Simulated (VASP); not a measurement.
# Sn4O7 (a cell with a defect) in VASP: single point with PBE+D3(BJ)

Aim: the single point of Sn4O7 (a cell with a defect) with PBE+D3(BJ).

Everything below comes from runs of VASP 6.6.1. Logs are shortened: lines on timing, memory, paths and dates and some standing lists are left out, and cuts for length are marked.

**1. The cell of the first run**

The cell holds a defect, 11 atoms: a = 5.692 Å, b = 5.692 Å, c = 5.692 Å, α = 69.33°, β = 69.33°, γ = 69.33°.

**2. Single point, PBE+D3(BJ)**

The input, INCAR:

```
ALGO = Normal
EDIFF = 1E-6
ENCUT = 520
GGA = PE
ISIF = 2
ISMEAR = 0
IVDW = 12
KPAR = 4
LASPH = T
LCHARG = F
LREAL = F
LWAVE = F
NBANDS = 60
NELECT = 96.0
NELM = 80
PREC = Accurate
SIGMA = 0.05
```

The input, KPOINTS:

```
k-points
0
Gamma
  6 6 6
```

The input, POSCAR:

```
Sn4O7
1.0
   -3.2376496260     -1.8692578831      4.2923370236
    3.2376496260     -1.8692578831      4.2923370236
    0.0000000000      3.7385157663      4.2923370236
Sn O
4 7
Direct
    0.5000000000      0.5000000000      0.5000000000
    0.0000000000      0.0000000000      0.5000000000
    0.0000000000      0.5000000000      0.0000000000
    0.5000000000      0.0000000000      0.0000000000
    0.7436146560      0.7436146560      0.2436146560
    0.7436146560      0.2436146560      0.7436146560
    0.2436146560      0.7436146560      0.7436146560
    0.7563853440      0.7563853440      0.7563853440
    0.2563853440      0.2563853440      0.7563853440
    0.2563853440      0.7563853440      0.2563853440
    0.8076713050      0.3485303914      0.2525247067
```

Potentials or basis: VASP PAW PBE potentials, release 64 (Sn_d, O).

Command:

```
> cat potpaw_PBE.64/Sn_d/POTCAR potpaw_PBE.64/O/POTCAR > POTCAR
> mpirun -np 4 vasp_std > vasp.out
```

OUTCAR:

```text
EDIFF = 1E-6
   ENCUT = 520
   GGA = PE
   ISIF = 2
   ISMEAR = 0
   IVDW = 12
   LASPH = T
   LREAL = F
   NELECT = 96.0
   NELM = 80
   PREC = Accurate
 IVDW          = 12

 ion  position               nearest neighbor table
   1  0.500  0.500  0.500-  11 1.96   7 2.12  10 2.12   6 2.12   5 2.12   9 2.12   2 3.24   2 3.24
                             3 3.24   4 3.24   4 3.24   3 3.24
   2  0.000  0.000  0.500-   6 2.12   7 2.12  10 2.12   8 2.12  11 2.17   1 3.24   1 3.24   3 3.24
                             3 3.24   4 3.24   4 3.24
   3  0.000  0.500  0.000-  11 1.64   8 2.12   9 2.12   5 2.12   7 2.12   4 3.24   4 3.24   2 3.24
                             1 3.24   1 3.24   2 3.24
   4  0.500  0.000  0.000-   5 2.12   8 2.12   9 2.12   6 2.12  10 2.12   3 3.24   3 3.24   1 3.24
                             1 3.24   2 3.24   2 3.24
   5  0.744  0.744  0.244-   3 2.12   4 2.12   1 2.12
   6  0.744  0.244  0.744-   1 2.12   2 2.12   4 2.12
   7  0.244  0.744  0.744-   1 2.12   2 2.12   3 2.12
   8  0.756  0.756  0.756-   3 2.12   4 2.12   2 2.12
   9  0.256  0.256  0.756-   3 2.12   4 2.12   1 2.12
  10  0.256  0.756  0.256-   1 2.12   2 2.12   4 2.12
  11  0.808  0.349  0.253-   3 1.64   1 1.96   2 2.17

  LATTYP: Found a trigonal (rhomboedric) cell.
 ALAT       =     5.6921575223
 COS(alpha) =     0.3529529344

  Lattice vectors:

 A1 = (  -3.2376496260,  -1.8692578831,   4.2923370236)
 A2 = (   3.2376496260,  -1.8692578831,   4.2923370236)
 A3 = (   0.0000000000,   3.7385157663,   4.2923370236)

Analysis of symmetry for initial positions (statically):
=====================================================================
 Subroutine PRICEL returns:
 Original cell was already a primitive cell.

 Routine SETGRP: Setting up the symmetry group for a
 trigonal (rhombohedral) supercell.

 Subroutine GETGRP returns: Found  1 space group operations
 (whereof  1 operations were pure point group operations)
 out of a pool of 12 trial point group operations.

The static configuration has the point symmetry C_1 .

Analysis of symmetry for dynamics (positions and initial velocities):
=====================================================================
 Subroutine PRICEL returns:
 Original cell was already a primitive cell.

 Routine SETGRP: Setting up the symmetry group for a
 trigonal (rhombohedral) supercell.

 Subroutine GETGRP returns: Found  1 space group operations
 (whereof  1 operations were pure point group operations)
 out of a pool of 12 trial point group operations.

The dynamic configuration has the point symmetry C_1 .

 Subroutine INISYM returns: Found  1 space group operations
 (whereof  1 operations are pure point group operations),
 and found     1 'primitive' translations

----------------------------------------------------------------------------------------

                                     Primitive cell

  volume of cell :     155.8634

  direct lattice vectors                    reciprocal lattice vectors
    -3.237649626 -1.869257883  4.292337024    -0.154433017 -0.089161944  0.077657773
     3.237649626 -1.869257883  4.292337024     0.154433017 -0.089161944  0.077657773
     0.000000000  3.738515766  4.292337024     0.000000000  0.178323888  0.077657773

  length of vectors
     5.692157522  5.692157522  5.692157522     0.194499714  0.194499714  0.194499714

  position of ions in fractional coordinates (direct lattice)
     0.500000000  0.500000000  0.500000000
     1.000000000  1.000000000  0.500000000
     1.000000000  0.500000000  1.000000000
     0.500000000  1.000000000  1.000000000
     0.743614656  0.743614656  0.243614656
     0.743614656  0.243614656  0.743614656
     0.243614656  0.743614656  0.743614656
     0.756385344  0.756385344  0.756385344
     0.256385344  0.256385344  0.756385344
     0.256385344  0.756385344  0.256385344
     0.807671305  0.348530391  0.252524707

  ion indices of the primitive-cell ions
   primitive index   ion index
                 1           1
                 2           2
                 3           3
                 4           4
                 5           5
                 6           6
                 7           7
                 8           8
                 9           9
                10          10
                11          11

----------------------------------------------------------------------------------------

 KPOINTS: k-points

Automatic generation of k-mesh.
 Grid dimensions read from file:
 generate k-points for:    6    6    6

 Generating k-lattice:

  Cartesian coordinates                     Fractional coordinates (reciprocal lattice)
    -0.025738836 -0.014860324  0.012942962     0.166666667 -0.000000000 -0.000000000
     0.025738836 -0.014860324  0.012942962    -0.000000000  0.166666667 -0.000000000
     0.000000000  0.029720648  0.012942962     0.000000000  0.000000000  0.166666667

  Length of vectors
     0.032416619  0.032416619  0.032416619

  Shift w.r.t. Gamma in fractional coordinates (k-lattice)
     0.000000000  0.000000000  0.000000000

 Subroutine IBZKPT returns following result:
 ===========================================

 Found    112 irreducible k-points:

 Following reciprocal coordinates:
            Coordinates               Weight
  0.000000  0.000000  0.000000      1.000000
  0.166667  0.000000  0.000000      2.000000
  0.000000  0.166667  0.000000      2.000000
  0.000000  0.000000  0.166667      2.000000
  0.333333  0.000000  0.000000      2.000000
  0.000000  0.333333  0.000000      2.000000
[... 16 lines left out ...]
 -0.166667  0.500000  0.000000      2.000000
  0.166667  0.000000  0.500000      2.000000
 [... further k-points ...]
   k-points           NKPTS =    112   k-points in BZ     NKDIM =    112   number of bands    NBANDS=     60
   number of dos      NEDOS =    301   number of ions     NIONS =     11
   total plane-waves  NPLWV =  74088
   dimension x,y,z NGX =    42 NGY =   42 NGZ =   42
   dimension x,y,z NGXF=    84 NGYF=   84 NGZF=   84
   ions per type =               4   7
   NGX,Y,Z   is equivalent  to a cutoff of  12.27, 12.27, 12.27 a.u.
   NGXF,Y,Z  is equivalent  to a cutoff of  24.53, 24.53, 24.53 a.u.
 SYSTEM =  unknown system
   PREC   = accura    normal or accurate (medium, high low for compatibility)
   ISTART =      0    job   : 0-new  1-cont  2-samecut
   ICHARG =      2    charge: 1-file 2-atom 10-const
   ISPIN  =      1    spin polarized calculation?
   LNONCOLLINEAR =      F non collinear calculations
   LSORBIT =      F    spin-orbit coupling
   LASPH  =      T    aspherical Exc in radial PAW
   ENCUT  =  520.0 eV  38.22 Ry    6.18 a.u.  10.58 10.58 10.58*2*pi/ulx,y,z
   NELM   =     80;   NELMIN=  2; NELMDL= -5     # of ELM steps
   EDIFF  = 0.1E-05   stopping-criterion for ELM
   LREAL  =      F    real-space projection
   EDIFFG = 0.1E-04   stopping-criterion for IOM
   NSW    =      0    number of steps for IOM
   IBRION =     -1    ionic relax: 0-MD 1-quasi-New 2-CG
   NFREE  =      0    steps in history (QN), initial steepest desc. (CG)
   ISIF   =      2    stress and relaxation
   ISYM   =      2    0-nonsym 1-usesym 2-fastsym
   POTIM  = 0.5000    time-step for ionic-motion
   TEBEG  =    0.0;   TEEND  =   0.0 temperature during run
   PSTRESS=    0.0 pullay stress
   NELECT =      96.0000    total number of electrons
   NUPDOWN=      -1.0000    fix difference up-down
   EMIN   =  10.00;   EMAX   =-10.00  energy-range for DOS
   EFERMI =   0.00;   METHOD = LEGACY
   ISMEAR =     0;   SIGMA  =   0.05  broadening in eV -4-tet -1-fermi 0-gaus
   EFERMI_NEDOS =   21; number of points for ismear=-14 and -15
   IALGO  =     38    algorithm
   IMIX   =      4    mixing-type and parameters
     AMIX     =   0.40;   BMIX     =  1.00
     AMIX_MAG =   1.60;   BMIX_MAG =  1.00
  volume/ion in A,a.u.               =      14.17        95.62
  Fermi-wavevector in a.u.,A,eV,Ry     =   1.392891  2.632183 26.397288  1.940146
  Thomas-Fermi vector in A             =   2.516590
   LORBIT       =      0    0 simple, 1 ext, 2 COOP (PROOUT), +10 PAW based schemes
   GGA     = PE    functional components
   LHFCALC =     F    Hartree Fock is set to
   AEXX    =    0.0000 exact exchange contribution
   IVDW    =    12    specifies the selected vdW correction
   LEPSILON=     F    determine dielectric tensor
   LRPA    =     F    only Hartree local field effects (RPA)
 non-spin polarized calculation
 Gauss-broadening in eV      SIGMA  =   0.05
  energy-cutoff  :      520.00
  volume of cell :      155.86
 maximum number of plane-waves:      4214
   NGX = 21   NGY = 21   NGZ = 21

 number of electron      95.9999997 magnetization

 Free energy of the ion-electron system (eV)
  ---------------------------------------------------
  ext. energy  EPLUGINS =         0.00000000
  ---------------------------------------------------
  free energy    TOTEN  =       -72.27195402 eV

  energy without entropy =      -72.27164753  energy(sigma->0) =      -72.27180077

 E-fermi :   4.9315     XC(G=0): -10.1044

 val. band max:        4.8759622205   @ k =   0.0000   0.5000   0.0000
 cond. band min:       4.9711042512   @ k =   0.0000   0.0000   0.0000
 fundamental gap:      0.0951420307
 Fermi energy:         4.9314945979

 k-point     1 :       0.0000    0.0000    0.0000
  band No.  band energies     occupation
      1     -18.0759      2.00000
      2     -16.2296      2.00000
      3     -16.1026      2.00000
      4     -15.8409      2.00000
      5     -15.6686      2.00000
      6     -15.5757      2.00000
[... 52 lines left out ...]
     59      13.6668      0.00000
     60      14.8101      0.00000

 k-point     2 :       0.1667    0.0000    0.0000
  band No.  band energies     occupation
      1     -18.0627      2.00000
      2     -16.1884      2.00000
      3     -16.0646      2.00000
      4     -15.8392      2.00000
      5     -15.6631      2.00000
      6     -15.5741      2.00000
[... 52 lines left out ...]
     59      13.6312      0.00000
     60      14.7047      0.00000

 k-point     3 :       0.0000    0.1667    0.0000
  band No.  band energies     occupation
      1     -18.0670      2.00000
      2     -16.1950      2.00000
      3     -16.0665      2.00000
      4     -15.8506      2.00000
      5     -15.6587      2.00000
      6     -15.5729      2.00000
[... 1312 lines left out ...]
     59      13.7953      0.00000
     60      14.5421      0.00000

 k-point    24 :       0.1667    0.0000    0.5000
  band No.  band energies     occupation
      1     -18.0086      2.00000
      2     -16.0472      2.00000
      3     -15.9585      2.00000
      4     -15.9035      2.00000
      5     -15.6653      2.00000
      6     -15.6127      2.00000
[... 52 lines left out ...]
     59      14.0466      0.00000
     60      14.4963      0.00000

 [... further k-points ...]

------------------------ aborting loop because EDIFF is reached ----------------------------------------

 Edisp (eV)   -2.20149

 E8    (eV) :    -0.8900

  FORCE on cell =-STRESS in cart. coord.  units (eV):
  Direction    XX          YY          ZZ          XY          YZ          ZX
  --------------------------------------------------------------------------------------
  -------------------------------------------------------------------------------------
  Total     -14.29214     3.99205   -22.56304     2.87835    -6.30358     2.87185
  in kB    -146.91414    41.03571  -231.93381    29.58757   -64.79681    29.52083
  external pressure =     -112.60 kB  Pullay stress =        0.00 kB

 VOLUME and BASIS-vectors are now :
 -----------------------------------------------------------------------------
  energy-cutoff  :      520.00
  volume of cell :      155.86
      direct lattice vectors                 reciprocal lattice vectors
    -3.237649626 -1.869257883  4.292337024    -0.154433017 -0.089161944  0.077657773
     3.237649626 -1.869257883  4.292337024     0.154433017 -0.089161944  0.077657773
     0.000000000  3.738515766  4.292337024     0.000000000  0.178323888  0.077657773

 POSITION                                       TOTAL-FORCE (eV/Angst)
 -----------------------------------------------------------------------------------
      0.00000      0.00000      6.43851         1.912816      1.304368      2.685380
      0.00000      1.86926      2.14617        -0.313948      3.137310     -0.965821
      1.61882     -0.93463      2.14617         1.358959    -15.969283      2.543355
     -1.61882     -0.93463      2.14617        -2.832148     -1.390537     -1.138614
      0.00000     -1.86926      7.42937         3.162149     -0.816110      1.985320
     -1.61882      0.93463      7.42937         0.142569      0.118567      0.136625
      1.61882      0.93463      7.42937        -0.140877      0.073123      0.278882
      0.00000      0.00000      9.73998         0.269167     -0.316898      0.134253
      0.00000      1.86926      5.44765        -0.197103      0.893819      0.278343
      1.61882     -0.93463      5.44765         1.104078     -0.449497      0.121138
     -1.48654     -1.21717      6.04673        -4.465661     13.415138     -6.058861
 -----------------------------------------------------------------------------------
    total drift:                                0.000473      0.000226      0.000404

  FREE ENERGIE OF THE ION-ELECTRON SYSTEM (eV)
  ---------------------------------------------------
  free  energy   TOTEN  =       -74.4734430072 eV

  energy  without entropy=      -74.4731365117  energy(sigma->0) =      -74.47328976
```

It took 8.8 min on 4 MPI ranks of Oxide Virtual Turin-like, shared host; peak memory 0.75 GiB.

Results:

```
Free energy                : -74.4734 eV
Largest force              : 16.228 eV/Å
Dispersion energy per atom : -0.200 eV
```

Forces on the atoms (eV/Å):
```
Sn    1.913   1.304   2.685
Sn   -0.314   3.137  -0.966
Sn    1.359 -15.969   2.543
Sn   -2.832  -1.391  -1.139
O     3.162  -0.816   1.985
O     0.143   0.119   0.137
O    -0.141   0.073   0.279
O     0.269  -0.317   0.134
O    -0.197   0.894   0.278
O     1.104  -0.449   0.121
O    -4.466  13.415  -6.059
```

Levels at points of the mesh, in eV from the Fermi level:
| k point | band 44 | band 45 | band 46 | band 47 | band 48 | band 49 | band 50 | band 51 | band 52 | band 53 |
| --- | --- | --- | --- | --- | --- | --- | --- | --- | --- | --- |
| (0.00, 0.00, 0.00) | -0.94 | -0.89 | -0.66 | -0.58 | -0.30 | 0.04 | 3.15 | 3.56 | 4.02 | 5.16 |
| (0.50, 0.00, 0.00) | -1.12 | -0.82 | -0.62 | -0.45 | -0.07 | 0.86 | 2.40 | 3.77 | 4.65 | 5.37 |
| (0.00, 0.50, 0.00) | -1.02 | -0.87 | -0.80 | -0.43 | -0.06 | 1.06 | 2.35 | 3.44 | 4.90 | 5.20 |
| (0.00, 0.00, 0.50) | -0.97 | -0.87 | -0.60 | -0.39 | -0.16 | 1.03 | 2.07 | 3.95 | 4.53 | 5.46 |
| (0.50, 0.50, 0.00) | -1.41 | -1.26 | -0.91 | -0.79 | -0.18 | 1.34 | 2.43 | 3.84 | 4.55 | 5.81 |
| (0.50, 0.00, 0.50) | -1.47 | -1.11 | -0.88 | -0.49 | -0.29 | 1.29 | 2.65 | 3.37 | 4.80 | 5.30 |
| (0.00, 0.50, 0.50) | -1.31 | -1.00 | -0.88 | -0.46 | -0.35 | 1.50 | 2.42 | 3.36 | 4.56 | 5.73 |
| (0.50, 0.50, 0.50) | -1.43 | -1.34 | -1.32 | -1.15 | -0.75 | 0.84 | 3.23 | 3.63 | 4.16 | 5.41 |

Caveat: the cell carries a net charge on a neutralising background, which shifts energy and pressure; the cell differs from its parent crystal (atoms taken out, atom 11 moved 0.167 of the way to it and +0.500 Å across, host rigid); the cell is charged against a uniform background, so pressure and absolute levels hang on convention; spin-orbit coupling is left out, which moves the levels of the heavy elements.
